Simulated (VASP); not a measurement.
# CaBr in VASP: notebook

The runs below take CaBr through single point, with PBE.

Program: VASP 6.6.1. These are calculated values, not measurements. Logs are shortened: lines on timing, memory, paths and dates and some standing lists are left out, and cuts for length are marked.

## Step 1: The cell of the first run

Symmetry: P-6m2, No. 187, hexagonal system. Conventional cell: a = 3.917 Å, b = 3.917 Å, c = 4.341 Å, α = 90.00°, β = 90.00°, γ = 120.00°. Ca (site symmetry -6m2) has 6 Br at 3.13 Å and 6 Ca at 3.92 Å within 4.1 Å. Br (site symmetry -6m2) has 6 Ca at 3.13 Å and 6 Br at 3.92 Å within 4.1 Å.

## Step 2: Single point, PBE

File INCAR:

```
ALGO     = Normal         # electronic algorithm
EDIFF    = 1E-6           # SCF threshold, eV
ENCUT    = 520            # plane-wave cutoff, eV
GGA      = PE             # functional
ISIF     = 2              # what is computed and relaxed
ISMEAR   = 1              # smearing method
LASPH    = T              # aspherical terms in the spheres
LCHARG   = F              # write CHGCAR
LREAL    = F              # projectors in reciprocal space
LWAVE    = F              # write WAVECAR
NBANDS   = 16             # bands
NELM     = 100            # most SCF steps
PREC     = Accurate       # precision mode
SIGMA    = 0.1            # smearing width, eV
```

File KPOINTS:

```
k-points
0
Gamma
  10 10 8
```

File POSCAR:

```
CaBr
1.0
    3.9170223800      0.0000000000      0.0000000000
   -1.9585111900      3.3922408900      0.0000000000
    0.0000000000      0.0000000000      4.3410340000
Ca Br
1 1
Direct
    0.0000000000      0.0000000000      0.0000000000
    0.3333333302      0.6666666706      0.5000000000
```

Potentials or basis: VASP PAW PBE potentials, release 64 (Ca_sv, Br).

The run is started by

```bash
> cat potpaw_PBE.64/Ca_sv/POTCAR potpaw_PBE.64/Br/POTCAR > POTCAR
> mpirun -np 1 vasp_std > vasp.out
```

OUTCAR:

```text
EDIFF = 1E-6
   ENCUT = 520
   GGA = PE
   ISIF = 2
   ISMEAR = 1
   LASPH = T
   LREAL = F
   NELM = 100
   PREC = Accurate

 ion  position               nearest neighbor table
   1  0.000  0.000  0.000-
   2  0.333  0.667  0.500-

  LATTYP: Found a hexagonal cell.
 ALAT       =     3.9170223800
 C/A-ratio  =     1.1082484548

  Lattice vectors:

 A1 = (   3.9170223800,   0.0000000000,   0.0000000000)
 A2 = (  -1.9585111900,   3.3922408900,   0.0000000000)
 A3 = (   0.0000000000,   0.0000000000,   4.3410340000)

Analysis of symmetry for initial positions (statically):
=====================================================================
 Subroutine PRICEL returns:
 Original cell was already a primitive cell.

 Routine SETGRP: Setting up the symmetry group for a
 hexagonal supercell.

 Subroutine GETGRP returns: Found 12 space group operations
 (whereof 12 operations were pure point group operations)
 out of a pool of 24 trial point group operations.

The static configuration has the point symmetry D_3h.

Analysis of symmetry for dynamics (positions and initial velocities):
=====================================================================
 Subroutine PRICEL returns:
 Original cell was already a primitive cell.

 Routine SETGRP: Setting up the symmetry group for a
 hexagonal supercell.

 Subroutine GETGRP returns: Found 12 space group operations
 (whereof 12 operations were pure point group operations)
 out of a pool of 24 trial point group operations.

The dynamic configuration has the point symmetry D_3h.

 Subroutine INISYM returns: Found 12 space group operations
 (whereof 12 operations are pure point group operations),
 and found     1 'primitive' translations

----------------------------------------------------------------------------------------

                                     Primitive cell

  volume of cell :      57.6814

  direct lattice vectors                    reciprocal lattice vectors
     3.917022380  0.000000000  0.000000000     0.255295963  0.147395193  0.000000000
    -1.958511190  3.392240890  0.000000000     0.000000000  0.294790386  0.000000000
     0.000000000  0.000000000  4.341034000     0.000000000  0.000000000  0.230359864

  length of vectors
     3.917022380  3.917022381  4.341034000     0.294790386  0.294790386  0.230359864

  position of ions in fractional coordinates (direct lattice)
     0.000000000  0.000000000  0.000000000
     0.333333330  0.666666671  0.500000000

  ion indices of the primitive-cell ions
   primitive index   ion index
                 1           1
                 2           2

----------------------------------------------------------------------------------------

 KPOINTS: k-points

Automatic generation of k-mesh.
 Grid dimensions read from file:
 generate k-points for:   10   10    8

 Generating k-lattice:

  Cartesian coordinates                     Fractional coordinates (reciprocal lattice)
     0.025529596  0.014739519  0.000000000     0.100000000 -0.000000000  0.000000000
     0.000000000  0.029479039  0.000000000     0.000000000  0.100000000  0.000000000
     0.000000000  0.000000000  0.028794983     0.000000000  0.000000000  0.125000000

  Length of vectors
     0.029479039  0.029479039  0.028794983

  Shift w.r.t. Gamma in fractional coordinates (k-lattice)
     0.000000000  0.000000000  0.000000000

 Subroutine IBZKPT returns following result:
 ===========================================

 Found     70 irreducible k-points:

 Following reciprocal coordinates:
            Coordinates               Weight
  0.000000  0.000000  0.000000      1.000000
  0.100000 -0.000000  0.000000      6.000000
  0.200000 -0.000000  0.000000      6.000000
  0.300000  0.000000  0.000000      6.000000
  0.400000  0.000000  0.000000      6.000000
  0.500000  0.000000  0.000000      3.000000
[... 16 lines left out ...]
  0.300000  0.100000  0.125000     24.000000
  0.400000  0.100000  0.125000     24.000000
 [... further k-points ...]
   k-points           NKPTS =     70   k-points in BZ     NKDIM =     70   number of bands    NBANDS=     16
   number of dos      NEDOS =    301   number of ions     NIONS =      2
   total plane-waves  NPLWV =  28800
   dimension x,y,z NGX =    30 NGY =   30 NGZ =   32
   dimension x,y,z NGXF=    60 NGYF=   60 NGZF=   64
   ions per type =               1   1
   NGX,Y,Z   is equivalent  to a cutoff of  12.73, 12.73, 12.25 a.u.
   NGXF,Y,Z  is equivalent  to a cutoff of  25.47, 25.47, 24.51 a.u.
 SYSTEM =  unknown system
   PREC   = accura    normal or accurate (medium, high low for compatibility)
   ISTART =      0    job   : 0-new  1-cont  2-samecut
   ICHARG =      2    charge: 1-file 2-atom 10-const
   ISPIN  =      1    spin polarized calculation?
   LNONCOLLINEAR =      F non collinear calculations
   LSORBIT =      F    spin-orbit coupling
   LASPH  =      T    aspherical Exc in radial PAW
   ENCUT  =  520.0 eV  38.22 Ry    6.18 a.u.   7.28  7.28  8.07*2*pi/ulx,y,z
   NELM   =    100;   NELMIN=  2; NELMDL= -5     # of ELM steps
   EDIFF  = 0.1E-05   stopping-criterion for ELM
   LREAL  =      F    real-space projection
   EDIFFG = 0.1E-04   stopping-criterion for IOM
   NSW    =      0    number of steps for IOM
   IBRION =     -1    ionic relax: 0-MD 1-quasi-New 2-CG
   NFREE  =      0    steps in history (QN), initial steepest desc. (CG)
   ISIF   =      2    stress and relaxation
   ISYM   =      2    0-nonsym 1-usesym 2-fastsym
   POTIM  = 0.5000    time-step for ionic-motion
   TEBEG  =    0.0;   TEEND  =   0.0 temperature during run
   PSTRESS=    0.0 pullay stress
   NELECT =      17.0000    total number of electrons
   NUPDOWN=      -1.0000    fix difference up-down
   EMIN   =  10.00;   EMAX   =-10.00  energy-range for DOS
   EFERMI =   0.00;   METHOD = LEGACY
   ISMEAR =     1;   SIGMA  =   0.10  broadening in eV -4-tet -1-fermi 0-gaus
   EFERMI_NEDOS =   21; number of points for ismear=-14 and -15
   IALGO  =     38    algorithm
   IMIX   =      4    mixing-type and parameters
     AMIX     =   0.40;   BMIX     =  1.00
     AMIX_MAG =   1.60;   BMIX_MAG =  1.00
  volume/ion in A,a.u.               =      28.84       194.63
  Fermi-wavevector in a.u.,A,eV,Ry     =   1.089463  2.058787 16.149159  1.186930
  Thomas-Fermi vector in A             =   2.225667
   LORBIT       =      0    0 simple, 1 ext, 2 COOP (PROOUT), +10 PAW based schemes
   GGA     = PE    functional components
   LHFCALC =     F    Hartree Fock is set to
   AEXX    =    0.0000 exact exchange contribution
   IVDW    =     0    specifies the selected vdW correction
   LEPSILON=     F    determine dielectric tensor
   LRPA    =     F    only Hartree local field effects (RPA)
 non-spin polarized calculation
 Methfessel and Paxton  Order N= 1 SIGMA  =   0.10
  energy-cutoff  :      520.00
  volume of cell :       57.68
 maximum number of plane-waves:      1582
 NGX is ok and might be reduce to    30
   NGX = 15   NGY = 15   NGZ = 17

 number of electron      16.9999998 magnetization

 Free energy of the ion-electron system (eV)
  ---------------------------------------------------
  ext. energy  EPLUGINS =         0.00000000
  ---------------------------------------------------
  free energy    TOTEN  =        -6.03041488 eV

  energy without entropy =       -6.02850588  energy(sigma->0) =       -6.02977855

 E-fermi :   4.6649     XC(G=0):  -8.8086

 val. band max:        4.6579142253   @ k =   0.3000   0.1000   0.1250
 cond. band min:       4.6675587009   @ k =   0.4000   0.2000   0.5000
 fundamental gap:      0.0096444757
 Fermi energy:         4.6648799075

 k-point     1 :       0.0000    0.0000    0.0000
  band No.  band energies     occupation
      1     -37.7335      2.00000
      2     -18.8004      2.00000
      3     -18.6830      2.00000
      4     -18.6830      2.00000
      5     -12.9608      2.00000
      6      -0.8993      2.00000
[... 8 lines left out ...]
     15      10.6312      0.00000
     16      11.2558      0.00000

 k-point     2 :       0.1000   -0.0000    0.0000
  band No.  band energies     occupation
      1     -37.7325      2.00000
      2     -18.7985      2.00000
      3     -18.6958      2.00000
      4     -18.6857      2.00000
      5     -12.9268      2.00000
      6      -0.8951      2.00000
[... 8 lines left out ...]
     15      10.4109      0.00000
     16      11.5273      0.00000

 k-point     3 :       0.2000   -0.0000    0.0000
  band No.  band energies     occupation
      1     -37.7301      2.00000
      2     -18.7935      2.00000
      3     -18.7291      2.00000
      4     -18.6927      2.00000
      5     -12.8363      2.00000
      6      -0.9517      2.00000
[... 8 lines left out ...]
     15      10.2704      0.00000
     16      11.4695      0.00000

 k-point     4 :       0.3000    0.0000    0.0000
  band No.  band energies     occupation
      1     -37.7271      2.00000
      2     -18.7874      2.00000
      3     -18.7696      2.00000
      4     -18.7013      2.00000
      5     -12.7214      2.00000
      6      -1.6202      2.00000
[... 8 lines left out ...]
     15      10.3016      0.00000
     16      11.0698      0.00000

 k-point     5 :       0.4000    0.0000    0.0000
  band No.  band energies     occupation
      1     -37.7247      2.00000
      2     -18.8019      2.00000
      3     -18.7824      2.00000
      4     -18.7082      2.00000
      5     -12.6258      2.00000
      6      -2.0815      2.00000
[... 8 lines left out ...]
     15       9.7633      0.00000
     16      11.0268      0.00000

 k-point     6 :       0.5000    0.0000    0.0000
  band No.  band energies     occupation
      1     -37.7238      2.00000
      2     -18.8141      2.00000
      3     -18.7804      2.00000
      4     -18.7109      2.00000
      5     -12.5885      2.00000
      6      -2.2450      2.00000
[... 8 lines left out ...]
     15       9.2382      0.00000
     16      11.0640      0.00000

 k-point     7 :       0.1000    0.1000    0.0000
  band No.  band energies     occupation
      1     -37.7309      2.00000
      2     -18.7951      2.00000
      3     -18.7180      2.00000
      4     -18.6914      2.00000
      5     -12.8645      2.00000
      6      -0.8866      2.00000
[... 8 lines left out ...]
     15      10.2751      0.00000
     16      11.6532      0.00000

 k-point     8 :       0.2000    0.1000    0.0000
  band No.  band energies     occupation
      1     -37.7282      2.00000
      2     -18.7895      2.00000
      3     -18.7526      2.00000
      4     -18.7014      2.00000
      5     -12.7616      2.00000
      6      -1.3479      2.00000
[... 8 lines left out ...]
     15      10.2969      0.00000
     16      11.1379      0.00000

 k-point     9 :       0.3000    0.1000    0.0000
  band No.  band energies     occupation
      1     -37.7255      2.00000
      2     -18.7866      2.00000
      3     -18.7839      2.00000
      4     -18.7116      2.00000
      5     -12.6559      2.00000
      6      -1.8594      2.00000
[... 8 lines left out ...]
     15      10.1700      0.00000
     16      10.9706      0.00000
[... 172 lines left out ...]
 k-point    19 :       0.4000    0.0000    0.1250
  band No.  band energies     occupation
      1     -37.7246      2.00000
      2     -18.8002      2.00000
      3     -18.7872      2.00000
      4     -18.7077      2.00000
      5     -12.6213      2.00000
      6      -2.0386      2.00000
[... 8 lines left out ...]
     15       9.5004      0.00000
     16      11.1143      0.00000

 k-point    20 :       0.5000    0.0000    0.1250
  band No.  band energies     occupation
      1     -37.7236      2.00000
      2     -18.8116      2.00000
      3     -18.7855      2.00000
      4     -18.7103      2.00000
      5     -12.5868      2.00000
      6      -2.1983      2.00000
[... 8 lines left out ...]
     15       9.2128      0.00000
     16      10.9412      0.00000

 k-point    21 :       0.1000    0.1000    0.1250
  band No.  band energies     occupation
      1     -37.7307      2.00000
      2     -18.8035      2.00000
      3     -18.7167      2.00000
      4     -18.6909      2.00000
      5     -12.8430      2.00000
      6      -1.1757      2.00000
[... 8 lines left out ...]
     15      10.0709      0.00000
     16      11.4128      0.00000

 k-point    22 :       0.2000    0.1000    0.1250
  band No.  band energies     occupation
      1     -37.7280      2.00000
      2     -18.7970      2.00000
      3     -18.7505      2.00000
      4     -18.7009      2.00000
      5     -12.7475      2.00000
      6      -1.3535      2.00000
[... 8 lines left out ...]
     15       9.8975      0.00000
     16      11.1773      0.00000

 k-point    23 :       0.3000    0.1000    0.1250
  band No.  band energies     occupation
      1     -37.7253      2.00000
      2     -18.7915      2.00000
      3     -18.7826      2.00000
      4     -18.7109      2.00000
      5     -12.6493      2.00000
      6      -1.8216      2.00000
[... 8 lines left out ...]
     15       9.7180      0.00000
     16      11.1721      0.00000

 k-point    24 :       0.4000    0.1000    0.1250
  band No.  band energies     occupation
      1     -37.7236      2.00000
      2     -18.8050      2.00000
      3     -18.7854      2.00000
      4     -18.7172      2.00000
      5     -12.5872      2.00000
      6      -2.0999      2.00000
[... 8 lines left out ...]
     15       9.3468      0.00000
     16      10.9670      0.00000

 [... further k-points ...]

------------------------ aborting loop because EDIFF is reached ----------------------------------------

  FORCE on cell =-STRESS in cart. coord.  units (eV):
  Direction    XX          YY          ZZ          XY          YZ          ZX
  --------------------------------------------------------------------------------------
  -------------------------------------------------------------------------------------
  Total        0.0601180      0.0601180      0.3258163      0.0000000      0.0000000      0.0000000
  in kB        1.6698570      1.6698570      9.0499769      0.0000000      0.0000000      0.0000000
  external PRESSURE =       4.1298970 kB  Pullay stress =       0.0000000 kB

 VOLUME and BASIS-vectors are now :
 -----------------------------------------------------------------------------
  energy-cutoff  :      520.00
  volume of cell :       57.68
      direct lattice vectors                 reciprocal lattice vectors
     3.917022380  0.000000000  0.000000000     0.255295963  0.147395193  0.000000000
    -1.958511190  3.392240890  0.000000000     0.000000000  0.294790386  0.000000000
     0.000000000  0.000000000  4.341034000     0.000000000  0.000000000  0.230359864

 POSITION                                       TOTAL-FORCE (eV/Angst)
 -----------------------------------------------------------------------------------
      0.00000      0.00000      0.00000         0.000000     -0.000000      0.000000
     -0.00000      2.26149      2.17052        -0.000000      0.000000      0.000000
 -----------------------------------------------------------------------------------
    total drift:                                0.000013     -0.000009      0.000000

  FREE ENERGIE OF THE ION-ELECTRON SYSTEM (eV)
  ---------------------------------------------------
  free  energy   TOTEN  =        -6.0304148823 eV

  energy  without entropy=       -6.0285058815  energy(sigma->0) =       -6.02977855
```

It took 25 s on 1 thread of Intel Xeon 6975P-C (Granite Rapids), shared host; peak memory 0.21 GiB.

Results:

* Free energy: -6.0304 eV
* Pressure: 0.4 GPa
* Band gap on the k mesh: zero (an odd number of electrons rules out a gap without spin polarisation)

Caveat: an odd number of electrons without spin polarisation forces a metal; a magnetic or distorted state may lie lower.

(Continued in part 2 of 2.)
